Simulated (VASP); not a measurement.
# AgB2 (P6/mmm) in VASP: a series of runs

The runs below take AgB2 through relaxation of cell and atoms, with PBEsol.

All numbers are computed with VASP 6.6.1; they aren't measurements. Logs are shortened: lines on timing, memory, paths and dates and some standing lists are left out, and cuts for length are marked.

## (1) The cell of the first run

It takes space group P6/mmm (No. 191, hexagonal). The conventional cell has a = 3.000 Å, b = 3.000 Å, c = 3.240 Å, α = 90.00°, β = 90.00°, γ = 120.00°. Ag (site symmetry 6/mmm) has 12 B at 2.37 Å and 6 Ag at 3.00 Å within 3.1 Å. Within 2.4 Å of B (site symmetry -6m2) lie 3 B at 1.73 Å and 6 Ag at 2.37 Å.

## (2) Relaxation of cell and atoms, PBEsol, target pressure 5 GPa, at which the enthalpy is minimised

File INCAR:

```
SYSTEM = AgB2
  PREC = Accurate
  ENCUT = 600
  EDIFF = 1E-7
  ISMEAR = -1
  SIGMA = 0.05
  LREAL = .FALSE.
  LASPH = .TRUE.
  NELM = 80
  ALGO = Normal
  ISIF = 3
  LWAVE = .FALSE.
  LCHARG = .FALSE.
  GGA = PS
  IBRION = 2
  NSW = 60
  EDIFFG = -0.01
  PSTRESS = 50.0
```

File KPOINTS:

```
Automatic mesh
0
G
  10 10 8
  0 0 0
```

File POSCAR:

```
AgB2
1.0
    3.0000000000      0.0000000000      0.0000000000
   -1.5000000000      2.5980762114      0.0000000000
    0.0000000000      0.0000000000      3.2400000000
Ag B
1 2
Direct
    0.0000000000      0.0000000000      0.0000000000
    0.6666666667      0.3333333333      0.5000000000
    0.3333333333      0.6666666667      0.5000000000
```

Potentials or basis: VASP PAW PBE potentials, release 64 (Ag, B).

The run is started by

```
$ cat potpaw_PBE.64/Ag/POTCAR potpaw_PBE.64/B/POTCAR > POTCAR
$ mpirun -np 1 vasp_std > vasp.out
```

OUTCAR:

```text
SYSTEM = AgB2
   PREC = Accurate
   ENCUT = 600
   EDIFF = 1E-7
   ISMEAR = -1
   LREAL = .FALSE.
   LASPH = .TRUE.
   NELM = 80
   ISIF = 3
   GGA = PS
   IBRION = 2
   NSW = 60
   EDIFFG = -0.01
   PSTRESS = 50.0

 ion  position               nearest neighbor table
   1  0.000  0.000  0.000-   2 2.37   3 2.37   2 2.37   3 2.37   2 2.37   2 2.37   3 2.37   3 2.37
                             2 2.37   2 2.37   3 2.37   3 2.37
   2  0.667  0.333  0.500-   3 1.73   3 1.73   3 1.73   1 2.37   1 2.37   1 2.37   1 2.37   1 2.37
                             1 2.37
   3  0.333  0.667  0.500-   2 1.73   2 1.73   2 1.73   1 2.37   1 2.37   1 2.37   1 2.37   1 2.37
                             1 2.37

  LATTYP: Found a hexagonal cell.
 ALAT       =     3.0000000000
 C/A-ratio  =     1.0800000000

  Lattice vectors:

 A1 = (   3.0000000000,   0.0000000000,   0.0000000000)
 A2 = (  -1.5000000000,   2.5980762114,   0.0000000000)
 A3 = (   0.0000000000,   0.0000000000,   3.2400000000)

Analysis of symmetry for initial positions (statically):
=====================================================================
 Subroutine PRICEL returns:
 Original cell was already a primitive cell.

 Routine SETGRP: Setting up the symmetry group for a
 hexagonal supercell.

 Subroutine GETGRP returns: Found 24 space group operations
 (whereof 24 operations were pure point group operations)
 out of a pool of 24 trial point group operations.

The static configuration has the point symmetry D_6h.

Analysis of symmetry for dynamics (positions and initial velocities):
=====================================================================
 Subroutine PRICEL returns:
 Original cell was already a primitive cell.

 Routine SETGRP: Setting up the symmetry group for a
 hexagonal supercell.

 Subroutine GETGRP returns: Found 24 space group operations
 (whereof 24 operations were pure point group operations)
 out of a pool of 24 trial point group operations.

The dynamic configuration has the point symmetry D_6h.

 Subroutine INISYM returns: Found 24 space group operations
 (whereof 24 operations are pure point group operations),
 and found     1 'primitive' translations

----------------------------------------------------------------------------------------

                                     Primitive cell

  volume of cell :      25.2533

  direct lattice vectors                    reciprocal lattice vectors
     3.000000000  0.000000000  0.000000000     0.333333333  0.192450090  0.000000000
    -1.500000000  2.598076211  0.000000000     0.000000000  0.384900179  0.000000000
     0.000000000  0.000000000  3.240000000     0.000000000  0.000000000  0.308641975

  length of vectors
     3.000000000  3.000000000  3.240000000     0.384900179  0.384900179  0.308641975

  position of ions in fractional coordinates (direct lattice)
     0.000000000  0.000000000  0.000000000
     0.666666667  0.333333333  0.500000000
     0.333333333  0.666666667  0.500000000

  ion indices of the primitive-cell ions
   primitive index   ion index
                 1           1
                 2           2
                 3           3

----------------------------------------------------------------------------------------

 KPOINTS: Automatic mesh

Automatic generation of k-mesh.
 Grid dimensions read from file:
 generate k-points for:   10   10    8

 Generating k-lattice:

  Cartesian coordinates                     Fractional coordinates (reciprocal lattice)
     0.033333333  0.019245009  0.000000000     0.100000000  0.000000000  0.000000000
     0.000000000  0.038490018  0.000000000     0.000000000  0.100000000  0.000000000
     0.000000000  0.000000000  0.038580247     0.000000000  0.000000000  0.125000000

  Length of vectors
     0.038490018  0.038490018  0.038580247

  Shift w.r.t. Gamma in fractional coordinates (k-lattice)
     0.000000000  0.000000000  0.000000000

 Subroutine IBZKPT returns following result:
 ===========================================

 Found     70 irreducible k-points:

 Following reciprocal coordinates:
            Coordinates               Weight
  0.000000  0.000000  0.000000      1.000000
  0.100000 -0.000000  0.000000      6.000000
  0.200000 -0.000000  0.000000      6.000000
  0.300000 -0.000000  0.000000      6.000000
  0.400000 -0.000000  0.000000      6.000000
  0.500000 -0.000000  0.000000      3.000000
[... 16 lines left out ...]
  0.300000  0.100000  0.125000     24.000000
  0.400000  0.100000  0.125000     24.000000
 [... further k-points ...]
   k-points           NKPTS =     70   k-points in BZ     NKDIM =     70   number of bands    NBANDS=     12
   number of dos      NEDOS =    301   number of ions     NIONS =      3
   total plane-waves  NPLWV =  16128
   dimension x,y,z NGX =    24 NGY =   24 NGZ =   28
   dimension x,y,z NGXF=    48 NGYF=   48 NGZF=   56
   ions per type =               1   2
   NGX,Y,Z   is equivalent  to a cutoff of  13.30, 13.30, 14.37 a.u.
   NGXF,Y,Z  is equivalent  to a cutoff of  26.60, 26.60, 28.73 a.u.
 SYSTEM =  AgB2
   PREC   = accura    normal or accurate (medium, high low for compatibility)
   ISTART =      0    job   : 0-new  1-cont  2-samecut
   ICHARG =      2    charge: 1-file 2-atom 10-const
   ISPIN  =      1    spin polarized calculation?
   LNONCOLLINEAR =      F non collinear calculations
   LSORBIT =      F    spin-orbit coupling
   LASPH  =      T    aspherical Exc in radial PAW
   ENCUT  =  600.0 eV  44.10 Ry    6.64 a.u.   5.99  5.99  6.47*2*pi/ulx,y,z
   NELM   =     80;   NELMIN=  2; NELMDL= -5     # of ELM steps
   EDIFF  = 0.1E-06   stopping-criterion for ELM
   LREAL  =      F    real-space projection
   EDIFFG = -.1E-01   stopping-criterion for IOM
   NSW    =     60    number of steps for IOM
   IBRION =      2    ionic relax: 0-MD 1-quasi-New 2-CG
   NFREE  =      1    steps in history (QN), initial steepest desc. (CG)
   ISIF   =      3    stress and relaxation
   ISYM   =      2    0-nonsym 1-usesym 2-fastsym
   POTIM  = 0.5000    time-step for ionic-motion
   TEBEG  =    0.0;   TEEND  =   0.0 temperature during run
   PSTRESS=   50.0 pullay stress
   NELECT =      17.0000    total number of electrons
   NUPDOWN=      -1.0000    fix difference up-down
   EMIN   =  10.00;   EMAX   =-10.00  energy-range for DOS
   EFERMI =   0.00;   METHOD = LEGACY
   ISMEAR =    -1;   SIGMA  =   0.05  broadening in eV -4-tet -1-fermi 0-gaus
   EFERMI_NEDOS =   21; number of points for ismear=-14 and -15
   IALGO  =     38    algorithm
   IMIX   =      4    mixing-type and parameters
     AMIX     =   0.40;   BMIX     =  1.00
     AMIX_MAG =   1.60;   BMIX_MAG =  1.00
  volume/ion in A,a.u.               =       8.42        56.81
  Fermi-wavevector in a.u.,A,eV,Ry     =   1.434779  2.711340 28.008838  2.058591
  Thomas-Fermi vector in A             =   2.554150
   LORBIT       =      0    0 simple, 1 ext, 2 COOP (PROOUT), +10 PAW based schemes
   GGA     = PS    functional components
   LHFCALC =     F    Hartree Fock is set to
   AEXX    =    0.0000 exact exchange contribution
   IVDW    =     0    specifies the selected vdW correction
   LEPSILON=     F    determine dielectric tensor
   LRPA    =     F    only Hartree local field effects (RPA)
 conjugate gradient relaxation of ions
 non-spin polarized calculation
  energy-cutoff  :      600.00
  volume of cell :       25.25
 maximum number of plane-waves:       862
 NGX is ok and might be reduce to    24

--------------------------------------- Ionic step        1  -------------------------------------------

 number of electron      16.9999998 magnetization

 Free energy of the ion-electron system (eV)
  ---------------------------------------------------
  ext. energy  EPLUGINS =         0.00000000
  ---------------------------------------------------
  free energy    TOTEN  =       -14.81831194 eV

  energy without entropy =      -14.80575131  energy(sigma->0) =      -14.81203162

 E-fermi :  10.6526     XC(G=0): -13.4255

 val. band max:       10.6387096296   @ k =   0.3000   0.1000   0.5000
 cond. band min:      10.6590401222   @ k =   0.2000  -0.0000   0.3750
 fundamental gap:      0.0203304926
 Fermi energy:        10.6526134269

 k-point     1 :       0.0000    0.0000    0.0000
  band No.  band energies     occupation
      1      -3.7788      2.00000
      2       3.4513      2.00000
      3       3.9911      2.00000
      4       3.9911      2.00000
      5       5.5595      2.00000
      6       5.5595      2.00000
      7       7.3635      2.00000
      8      11.7412      0.00000
      9      11.7412      0.00000
     10      16.2006      0.00000
     11      16.2006      0.00000
     12      16.3114      0.00000
[... 331 lines left out ...]
 k-point    24 :       0.4000    0.1000    0.1250
  band No.  band energies     occupation
      1      -0.1096      2.00000
      2       1.1533      2.00000
      3       3.4152      2.00000
      4       3.7398      2.00000
      5       4.5850      2.00000
      6       6.0504      2.00000
      7       7.2118      2.00000
      8       7.7853      2.00000
      9      12.6606      0.00000
     10      14.1483      0.00000
     11      17.7236      0.00000
     12      18.6261      0.00000

 [... further k-points ...]

------------------------ aborting loop because EDIFF is reached ----------------------------------------

  FORCE on cell =-STRESS in cart. coord.  units (eV):
  Direction    XX          YY          ZZ          XY          YZ          ZX
  --------------------------------------------------------------------------------------
  -------------------------------------------------------------------------------------
  Total        5.7431299      5.7431299     10.6806847      0.0000000     -0.0000000     -0.0000000
  in kB      364.3687064    364.3687065    677.6282842      0.0000000     -0.0000000     -0.0000000
  external PRESSURE =     418.7885657 kB  Pullay stress =      50.0000000 kB
[... 299 lines left out ...]
--------------------------------------- Ionic step        9  -------------------------------------------

 number of electron      17.0000002 magnetization

 Free energy of the ion-electron system (eV)
  ---------------------------------------------------
  ext. energy  EPLUGINS =         0.00000000
  ---------------------------------------------------
  free energy    TOTEN  =       -15.81488178 eV

  energy without entropy =      -15.80692148  energy(sigma->0) =      -15.81090163

 E-fermi :   7.7734     XC(G=0): -12.4806

 val. band max:        7.7709249921   @ k =   0.2000  -0.0000   0.1250
 cond. band min:       7.8056647250   @ k =   0.1000   0.1000   0.1250
 fundamental gap:      0.0347397329
 Fermi energy:         7.7733709833

 k-point     1 :       0.0000    0.0000    0.0000
  band No.  band energies     occupation
      1      -4.8150      2.00000
      2       1.7764      2.00000
      3       2.7260      2.00000
      4       2.7260      2.00000
      5       3.7656      2.00000
      6       3.7656      2.00000
      7       3.8148      2.00000
      8       9.0904      0.00000
      9       9.0904      0.00000
     10       9.6619      0.00000
     11      15.2090      0.00000
     12      15.2090      0.00000
[... 331 lines left out ...]
 k-point    24 :       0.4000    0.1000    0.1250
  band No.  band energies     occupation
      1      -1.1643      2.00000
      2       0.1762      2.00000
      3       1.9135      2.00000
      4       2.0487      2.00000
      5       3.0970      2.00000
      6       4.2433      2.00000
      7       4.9055      2.00000
      8       5.8138      2.00000
      9       9.0880      0.00000
     10      10.9196      0.00000
     11      13.2981      0.00000
     12      15.1567      0.00000

 [... further k-points ...]

------------------------ aborting loop because EDIFF is reached ----------------------------------------

  FORCE on cell =-STRESS in cart. coord.  units (eV):
  Direction    XX          YY          ZZ          XY          YZ          ZX
  --------------------------------------------------------------------------------------
  -------------------------------------------------------------------------------------
  Total        0.9456615      0.9456615      0.9347369      0.0000000     -0.0000000      0.0000000
  in kB       50.4080919     50.4080919     49.8257603      0.0000000     -0.0000000      0.0000000
  external PRESSURE =       0.2139814 kB  Pullay stress =      50.0000000 kB
[... 22 lines left out ...]
  energy  without entropy=      -15.8069214812  energy(sigma->0) =      -15.81090163

  enthalpy is  TOTEN    =       -14.8768761446 eV   P V=        0.9380056305

 reached required accuracy - stopping structural energy minimisation
```

It took 97 s on 1 thread of Intel Xeon 8481C, shared host; peak memory 0.17 GiB.

What came out:

- Free energy: -15.8149 eV
- Relaxed volume: 10.02 Å³/atom
- Relaxed cell: a = 2.982 Å, b = 2.982 Å, c = 3.902 Å, α = 90.00°, β = 90.00°, γ = 120.00°
- Space group after relaxing (to 0.1 Å): P6/mmm (No. 191)
- Energy change on relaxing (the run minimises the enthalpy): -332.2 meV/atom
- Ionic steps: 9
- Pressure after relaxing: 5.0 GPa
- Band gap on the k mesh: zero (an odd number of electrons rules out a gap without spin polarisation)

Step by step:
| step | energy change (eV) | largest force (eV/Å) | pressure (GPa) | volume (Å³) |
| --- | --- | --- | --- | --- |
| 1 | 0.0000 | 0.0000 | 46.88 | 25.25 |
| 2 | -0.6021 | 0.0000 | -16.92 | 34.12 |
| 3 | -0.7458 | 0.0000 | 0.95 | 30.00 |
| 4 | -0.9227 | 0.0000 | 3.47 | 29.88 |
| 5 | -0.9406 | 0.0000 | 11.02 | 29.46 |
| 6 | -0.9814 | 0.0000 | 7.00 | 29.68 |
| 7 | -0.9810 | 0.0000 | 7.43 | 29.66 |
| 8 | -1.0042 | 0.0000 | 3.34 | 30.35 |
| 9 | -0.9966 | 0.0000 | 5.02 | 30.06 |

Final structure:
```
CELL_PARAMETERS angstrom
2.98220 0.00000 0.00000
-1.49110 2.58266 0.00000
0.00000 0.00000 3.90249
ATOMIC_POSITIONS crystal
Ag 0.00000 0.00000 0.00000
B 0.66667 0.33333 0.50000
B 0.33333 0.66667 0.50000
```

Levels at points of the mesh, in eV from the Fermi level:
| k point | band 6 | band 7 | band 8 | band 9 | band 10 | band 11 |
| --- | --- | --- | --- | --- | --- | --- |
| (0.00, 0.00, 0.00) | -4.01 | -3.96 | 1.32 | 1.32 | 1.89 | 7.44 |
| (0.50, 0.00, 0.00) | -3.40 | -2.62 | -1.89 | 2.47 | 3.22 | 4.16 |
| (0.00, 0.00, 0.50) | -4.20 | -4.20 | 0.90 | 0.90 | 8.90 | 8.90 |
| (0.50, 0.00, 0.50) | -3.39 | -2.98 | -2.40 | -0.22 | 1.34 | 6.43 |

Caveat: the cell is relaxed towards a set pressure, so the run minimises the enthalpy, not the energy; the volume moved by over 15 % at a fixed basis, so the end points are rough; the PAW data sets were made with another functional, which shifts forces and pressure a little; an odd number of electrons without spin polarisation forces a metal; a magnetic or distorted state may lie lower. Zero-point motion and thermal expansion aren't in these numbers.

## (3) Relaxation of cell and atoms, PBEsol, target pressure 10 GPa, at which the enthalpy is minimised

File INCAR:

```
PREC = Accurate
ENCUT = 600
EDIFF = 1E-7
ISMEAR = -1
SIGMA = 0.05
LREAL = False
LASPH = True
NELM = 60
ALGO = Normal
ISIF = 3
LWAVE = False
LCHARG = False
GGA = PS
IBRION = 2
NSW = 60
EDIFFG = -0.01
PSTRESS = 100.0
```

File KPOINTS:

```
Automatic mesh
0
Gamma
  10 10 8
```

POSCAR is that of step 2.

Potentials or basis: VASP PAW PBE potentials, release 64 (Ag, B).

The run is started by

```
$ cat potpaw_PBE.64/Ag/POTCAR potpaw_PBE.64/B/POTCAR > POTCAR
$ mpirun -np 1 vasp_std > vasp.out
```

Wall time 90 s (1 thread of Intel Xeon 8481C, shared host); peak memory 0.17 GiB.

It converged, with:

* Free energy: -15.7785 eV
* Relaxed volume: 9.76 Å³/atom
* Relaxed cell: a = 2.964 Å, b = 2.964 Å, c = 3.848 Å, α = 90.00°, β = 90.00°, γ = 120.00°
* Space group after relaxing (to 0.1 Å): P6/mmm (No. 191)
* Energy change on relaxing (the run minimises the enthalpy): -320.1 meV/atom
* Ionic steps: 9
* Pressure after relaxing: 10.0 GPa
* Band gap on the k mesh: zero (an odd number of electrons rules out a gap without spin polarisation)

Stress tensor (GPa, compression positive):
```
10.06  0.00  0.00
 0.00 10.06  0.00
 0.00  0.00  9.96
```

Step by step:
| step | energy change (eV) | largest force (eV/Å) | pressure (GPa) | volume (Å³) |
| --- | --- | --- | --- | --- |
| 1 | 0.0000 | 0.0000 | 46.88 | 25.25 |
| 2 | -0.7133 | 0.0000 | -12.97 | 32.96 |
| 3 | -0.7320 | 0.0000 | 5.35 | 29.34 |
| 4 | -0.8976 | 0.0000 | 8.22 | 29.19 |
| 5 | -0.9093 | 0.0000 | 14.97 | 28.82 |
| 6 | -0.9403 | 0.0000 | 11.77 | 28.99 |
| 7 | -0.9393 | 0.0000 | 12.10 | 28.97 |
| 8 | -0.9749 | 0.0000 | 8.34 | 29.53 |
| 9 | -0.9602 | 0.0000 | 10.03 | 29.27 |

Final structure:
```yaml
crystal:
  lattice:
    - [2.96368, 0.00000, 0.00000]
    - [-1.48184, 2.56662, 0.00000]
    - [0.00000, 0.00000, 3.84848]
  atoms:
    - { symbol: Ag, position: [0.00000, 0.00000, 0.00000] }
    - { symbol: B, position: [0.66667, 0.33333, 0.50000] }
    - { symbol: B, position: [0.33333, 0.66667, 0.50000] }
```

Levels at points of the mesh, in eV from the Fermi level:
```
           k point  band 6  band 7  band 8  band 9  band 10  band 11
(0.00, 0.00, 0.00)   -4.10   -4.05    1.32    1.32     2.11     7.43
(0.50, 0.00, 0.00)   -3.46   -2.64   -1.98    2.46     3.33     4.25
(0.00, 0.00, 0.50)   -4.30   -4.30    0.87    0.87     8.92     9.00
(0.50, 0.00, 0.50)   -3.45   -3.13   -2.33   -0.18     1.35     6.48
```

Caveat: the cell is relaxed towards a set pressure, so the run minimises the enthalpy, not the energy; the volume moved by over 15 % at a fixed basis, so the end points are rough; the PAW data sets were made with another functional, which shifts forces and pressure a little; an odd number of electrons without spin polarisation forces a metal; a magnetic or distorted state may lie lower. Zero-point motion and thermal expansion aren't in these numbers.

The gap in the log of VASP goes by the Fermi energy; the results here count the filled bands.